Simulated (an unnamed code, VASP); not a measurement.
Given: the input of a run of VASP 6.6.1 on BAs.

File INCAR:

```
  ALGO = Normal
  EDIFF = 1E-7
  ENCUT = 520
  GGA = PE
  ISIF = 2
  ISMEAR = -1
  LASPH = True
  LCHARG = True
  LELF = True
  LREAL = False
  LVHAR = True
  LWAVE = False
  NBANDS = 11
  NELM = 60
  PREC = Accurate
  SIGMA = 0.05
```

KPOINTS

```
k-points
0
Gamma
  12 8 6
```

POSCAR

```
BAs
1.0
    2.1275493300      0.0000000000      0.0000000000
    0.0000000000      3.1740629400      0.0000000000
    0.0000000000      0.0000000000      4.9509801800
B As
1 1
Direct
   -0.0008720000      0.4978100000     -0.0023680000
    0.4868420000      0.4991390000      0.5033130000
```

Potentials or basis: VASP PAW PBE potentials, release 64 (B, As).

Run with:

```sh
$ cat potpaw_PBE.64/B/POTCAR potpaw_PBE.64/As/POTCAR > POTCAR
$ mpirun -np 1 vasp_std > vasp.out
```

**Question.** Set up the same calculation for the unnamed code. Potentials there: all-electron LAPW, scalar-relativistic.

**Answer.** As run (the cutoff follows the program's own potentials):

input.yaml

```yaml
crystal:
  lattice:
    - [2.12754933, 0.0, 0.0]
    - [0.0, 3.17406294, 0.0]
    - [0.0, 0.0, 4.95098018]
  atoms:
    - { symbol: B, position: [-0.000872, 0.49781, -0.002368] }
    - { symbol: As, position: [0.486842, 0.499139, 0.503313] }
kpoints:
  mp_grid: { grid: [12, 8, 6] }
scf:
  occupations: { method: fermi_dirac, width: 0.05 }
hamiltonian:
  xc: pbe
  pseudopotentials: { kind: all_electron, lapw: { basis_error: 0.001 } }
output:
  forces: true
  stress: true
  eigenvalues: true
  populations: true
```

Potentials or basis: all-electron LAPW, scalar-relativistic.

Launch:

```sh
$ dft run input.yaml --threads 1 --pin off --max-ram 3072MiB --backend cpu --events-out ev --progress --plain --runs-dir out
```

Both were run:

|  | VASP | unnamed code | unnamed code less VASP |
| --- | --- | --- | --- |
| gap on the k mesh at the Fermi level (eV) | none | none | - |
| pressure (GPa) | 6.1 | 5.6 | -0.56 |
| traceless stress, the component that is largest in VASP (GPa) | 24.53 | 23.59 | -0.942 |
| rms of the force components (eV/Å) | 0.056 | 0.057 | +0.0009 |

Atom by atom the forces differ by 0.001 eV/Å (rms over components). A gap of «none» marks a metal or a gap that the smearing closes. The unnamed code ran all-electron here, and VASP with PAW potentials.

Time and hardware:

|  | VASP | unnamed code |
| --- | --- | --- |
| wall time | not given | 134 s |
| run on | 1 core | 1 thread |
| processor | AMD EPYC 9R45 (Zen 5) | Arm Neoverse V1 |
| launch command | `mpirun -np 1 vasp_std > vasp.out` | `dft run input.yaml --threads 1 --pin off --max-ram 3072MiB --backend cpu --events-out ev --progress --plain --runs-dir out` |

Each run was timed once on a host shared with other jobs, which can slow it. A run may also have computed things that aren't shown. The unnamed code was a development build. These times show the scale of the cost.
